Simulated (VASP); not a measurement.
## K27Br26Cl (a cell with a defect): electric field gradients with PBE

K27Br26Cl (a cell with a defect):

```
K Cl Br
1.0
     0.00000    9.90000    9.90000
     9.90000    0.00000    9.90000
     9.90000    9.90000    0.00000
K Cl Br
27 1 26
Direct
  0.00000 0.00000 0.00000
  0.00000 0.00000 0.33333
  0.00000 0.00000 0.66667
  0.00000 0.33333 0.00000
  0.00000 0.33333 0.33333
  0.00000 0.33333 0.66667
  0.00000 0.66667 0.00000
  0.00000 0.66667 0.33333
  0.00000 0.66667 0.66667
  0.33333 0.00000 0.00000
  0.33333 0.00000 0.33333
  0.33333 0.00000 0.66667
  0.33333 0.33333 0.00000
  0.33333 0.33333 0.33333
  0.33333 0.33333 0.66667
  0.33333 0.66667 0.00000
  0.33333 0.66667 0.33333
  0.33333 0.66667 0.66667
  0.66667 0.00000 0.00000
  0.66667 0.00000 0.33333
  0.66667 0.00000 0.66667
  0.66667 0.33333 0.00000
  0.66667 0.33333 0.33333
  0.66667 0.33333 0.66667
  0.66667 0.66667 0.00000
  0.66667 0.66667 0.33333
  0.66667 0.66667 0.66667
  0.16667 0.16667 0.16667
  0.16667 0.16667 0.50000
  0.16667 0.16667 0.83333
  0.16667 0.50000 0.16667
  0.16667 0.50000 0.50000
  0.16667 0.50000 0.83333
  0.16667 0.83333 0.16667
  0.16667 0.83333 0.50000
  0.16667 0.83333 0.83333
  0.50000 0.16667 0.16667
  0.50000 0.16667 0.50000
  0.50000 0.16667 0.83333
  0.50000 0.50000 0.16667
  0.50000 0.50000 0.50000
  0.50000 0.50000 0.83333
  0.50000 0.83333 0.16667
  0.50000 0.83333 0.50000
  0.50000 0.83333 0.83333
  0.83333 0.16667 0.16667
  0.83333 0.16667 0.50000
  0.83333 0.16667 0.83333
  0.83333 0.50000 0.16667
  0.83333 0.50000 0.50000
  0.83333 0.50000 0.83333
  0.83333 0.83333 0.16667
  0.83333 0.83333 0.50000
  0.83333 0.83333 0.83333
```

```yaml
Program: VASP 6.6.1
Task: electric field gradients
Functional: PBE
Potentials_or_basis: VASP PAW PBE potentials, release 64 (K_sv, Cl, Br)
Cutoff: 520 eV
k_mesh: 2 × 2 × 2
Occupations: fermi-dirac, width 0.01 eV
Spin: no spin polarisation
Dipole_correction: no
Further_INCAR_settings: LREAL = Auto; ALGO = Normal; EDIFF = 1e-08; NBANDS = 249
```

```yaml
Pressure: 0.7 GPa
Largest_force: 0.134 eV/Å
Band_gap_on_the_k_mesh: 4.44 eV
Largest_electric_field_gradient_by_atom: K +0.0, +1.0, -0.0 (each value once); Cl -0.0; Br +0.2, +0.0, +0.1 (each value once) V/Å²
```

Forces in eV/Å, atoms in the order of the input:
```
K    0.000  0.000  0.000
K    0.000  0.000  0.134
K    0.000  0.000  0.000
K    0.000  0.134  0.000
K   -0.134  0.000  0.000
K    0.000  0.000  0.000
K    0.000  0.000  0.000
K    0.000  0.000  0.000
K    0.000  0.000  0.000
K    0.134  0.000  0.000
K    0.000 -0.134  0.000
K    0.000  0.000  0.000
K    0.000  0.000 -0.134
K    0.000  0.000  0.000
K    0.000  0.000  0.000
K    0.000  0.000  0.000
K    0.000  0.000  0.000
K    0.000  0.000  0.000
K    0.000  0.000  0.000
K    0.000  0.000  0.000
K    0.000  0.000  0.000
K    0.000  0.000  0.000
K    0.000  0.000  0.000
K    0.000  0.000  0.000
K    0.000  0.000  0.000
K    0.000  0.000  0.000
K    0.000  0.000  0.000
Cl   0.000  0.000  0.000
Br  -0.001 -0.001  0.000
Br   0.001  0.001  0.000
Br  -0.001  0.000 -0.001
Br   0.000  0.000  0.000
Br   0.000  0.001 -0.001
Br   0.001  0.000  0.001
Br   0.000 -0.001  0.001
Br   0.000  0.000  0.000
Br   0.000 -0.001 -0.001
Br   0.000  0.000  0.000
Br   0.001  0.000 -0.001
Br   0.000  0.000  0.000
Br   0.000  0.000  0.000
Br   0.000  0.000 -0.001
Br   0.001 -0.001  0.000
Br   0.000 -0.001  0.000
Br   0.001  0.000  0.000
Br   0.000  0.001  0.001
Br  -0.001  0.000  0.001
Br   0.000  0.000  0.000
Br  -0.001  0.001  0.000
Br  -0.001  0.000  0.000
Br   0.000  0.001  0.000
Br   0.000  0.000  0.000
Br   0.000  0.000  0.001
Br   0.000  0.000  0.000
```

Levels at points of the mesh, in eV from the valence-band top:
```tsv
k point	band 213	band 214	band 215	band 216	band 217	band 218	band 219	band 220
(0.00, 0.00, 0.00)	-0.22	0.00	0.00	0.00	4.44	6.18	6.18	6.18
(0.50, 0.00, 0.00)	-0.09	-0.09	-0.08	-0.08	5.09	5.10	6.17	6.17
(0.50, 0.50, 0.00)	-0.09	-0.09	-0.08	-0.08	5.23	5.24	5.88	5.88
```

Electric field gradients, principal values (V/Å²):
```
 atom   least  middle  greatest (by size)
  1 K  -0.002  -0.002               0.005
  2 K  -0.516  -0.517               1.033
  3 K  -0.002  -0.002               0.005
  4 K  -0.516  -0.517               1.033
  5 K  -0.516  -0.517               1.033
  6 K   0.001  -0.002               0.002
  7 K  -0.002  -0.002               0.005
  8 K   0.001  -0.002               0.002
  9 K   0.001   0.001              -0.002
 10 K  -0.516  -0.517               1.033
 11 K  -0.516  -0.517               1.033
 12 K   0.001  -0.002               0.002
 13 K  -0.516  -0.517               1.033
 14 K  -0.002  -0.002               0.005
 15 K  -0.002  -0.002               0.005
 16 K   0.001  -0.002               0.002
 17 K  -0.002  -0.002               0.005
 18 K   0.001   0.001              -0.002
 19 K  -0.002  -0.002               0.005
 20 K   0.001  -0.002               0.002
 21 K   0.001   0.001              -0.002
 22 K   0.001  -0.002               0.002
 23 K  -0.002  -0.002               0.005
 24 K   0.001   0.001              -0.002
 25 K   0.001   0.001              -0.002
 26 K   0.001   0.001              -0.002
 27 K   0.000   0.000               0.000
28 Cl   0.001   0.001              -0.002
29 Br  -0.017  -0.185               0.202
30 Br  -0.017  -0.185               0.202
31 Br  -0.017  -0.185               0.202
32 Br  -0.007  -0.009               0.016
33 Br  -0.017  -0.186               0.203
34 Br  -0.017  -0.185               0.202
35 Br  -0.017  -0.186               0.203
36 Br  -0.007  -0.009               0.016
37 Br  -0.017  -0.185               0.202
38 Br  -0.007  -0.009               0.016
39 Br  -0.017  -0.186               0.203
40 Br  -0.007  -0.009               0.016
41 Br  -0.009  -0.009               0.018
42 Br  -0.049  -0.051               0.100
43 Br  -0.017  -0.186               0.203
44 Br  -0.049  -0.051               0.100
45 Br  -0.049  -0.051               0.100
46 Br  -0.017  -0.185               0.202
47 Br  -0.017  -0.186               0.203
48 Br  -0.007  -0.009               0.016
49 Br  -0.017  -0.186               0.203
50 Br  -0.049  -0.051               0.100
51 Br  -0.049  -0.051               0.100
52 Br  -0.007  -0.009               0.016
53 Br  -0.049  -0.051               0.100
54 Br  -0.009  -0.009               0.018
```

Run time: 4.2 min on 1 × NVIDIA H100 80GB with 1 thread of Intel Xeon 8481C (shared host), peak memory 2.7 GiB.

Caveat: without QUAD_EFG the Cq values of the log hold for a quadrupole moment of 1 mb, not for the nuclei.
